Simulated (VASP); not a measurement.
Write the native input for VASP 6.6.1 that does the following.

| Item | Value |
| --- | --- |
| Task | single point |
| Functional | PBE |
| Dispersion | D3(BJ) |
| Potentials or basis | VASP PAW PBE potentials, release 64 (Al, As) |
| Cutoff | 400 eV |
| k mesh | 9 × 9 × 1 |
| Occupations | gaussian, width 0.02 eV |
| Spin | no spin polarisation |
| Dipole correction | yes |
| Further INCAR settings | ALGO = Normal; EDIFF = 1e-06; NBANDS = 11; NELMDL = -8 |

The structure of AlAs lies in POSCAR:

```
AlAs
1.0
    4.2810000000      0.0000000000      0.0000000000
   -2.1405000000      3.7074547536      0.0000000000
    0.0000000000      0.0000000000     28.0000000000
Al As
1 1
Direct
    0.3333333333      0.6666666667      0.5025535714
    0.6666666667      0.3333333333      0.4974464286
```

One way to write it, as run:

INCAR

```
SYSTEM = AlAs
PREC = Accurate
ENCUT = 400
EDIFF = 1E-6
ISMEAR = 0
SIGMA = 0.02
LREAL = .FALSE.
LASPH = .TRUE.
NELM = 120
ALGO = Normal
ISIF = 2
LWAVE = .FALSE.
LCHARG = .FALSE.
LDIPOL = .TRUE.
IDIPOL = 3
DIPOL = 0.5 0.5 0.500
GGA = PE
IVDW = 12
NBANDS = 11
GGA_COMPAT = .FALSE.
NELMDL = -8
```

KPOINTS

```
regular mesh
0
G
  9 9 1
  0 0 0
```

Potentials or basis: VASP PAW PBE potentials, release 64 (Al, As).

The run is started by

```bash
$ cat potpaw_PBE.64/Al/POTCAR potpaw_PBE.64/As/POTCAR > POTCAR
$ mpirun -np 1 vasp_std > vasp.out
```

Results of the run:

```
Largest force              : 0.026 eV/Å
Band gap on the k mesh     : 0.31 eV (least direct gap 1.38 eV)
Dispersion energy per atom : -0.115 eV
```

Caveat: semilocal functionals underestimate gaps, and a narrow one can read as zero.

Wall time 87 s on 1 thread of Intel Xeon 8481C (shared host), peak memory 0.4 GiB.
